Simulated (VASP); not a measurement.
A run of VASP 6.6.1 is set up as follows.

Contents of INCAR:

```
PREC     = Accurate       # precision mode
ENCUT    = 520            # plane-wave cutoff, eV
EDIFF    = 1E-7           # SCF threshold, eV
ISMEAR   = 0              # smearing method
SIGMA    = 0.1            # smearing width, eV
LREAL    = F              # projectors in reciprocal space
LASPH    = T              # aspherical terms in the spheres
NELM     = 80             # most SCF steps
ALGO     = Fast           # electronic algorithm
ISIF     = 2              # what is computed and relaxed
LWAVE    = F              # write WAVECAR
LCHARG   = F              # write CHGCAR
GGA      = PE             # functional
NBANDS   = 12             # bands
```

The input KPOINTS:

```
regular mesh
0
Gamma
  24 24 24
```

The input POSCAR:

```
Nb
1.0
   -1.6549068592      1.6549068592      1.6549068592
    1.6549068592     -1.6549068592      1.6549068592
    1.6549068592      1.6549068592     -1.6549068592
Nb
1
Direct
    0.0000000000      0.0000000000      0.0000000000
```

Potentials or basis: VASP PAW PBE potentials, release 64 (Nb_sv).

Command:

```console
$ cat potpaw_PBE.64/Nb_sv/POTCAR > POTCAR
$ mpirun -np 1 vasp_std > vasp.out
```

(1) Predict the pressure.

(2) Estimate the band gap on the k mesh.

Answers

(1) -0.3 GPa.

(2) zero (an odd number of electrons rules out a gap without spin polarisation).

The PBE single point behind this took 90 s (wall time) on one MPI rank of Intel Xeon Platinum 8488C (Sapphire Rapids). The host was shared with other jobs, which can slow a run.
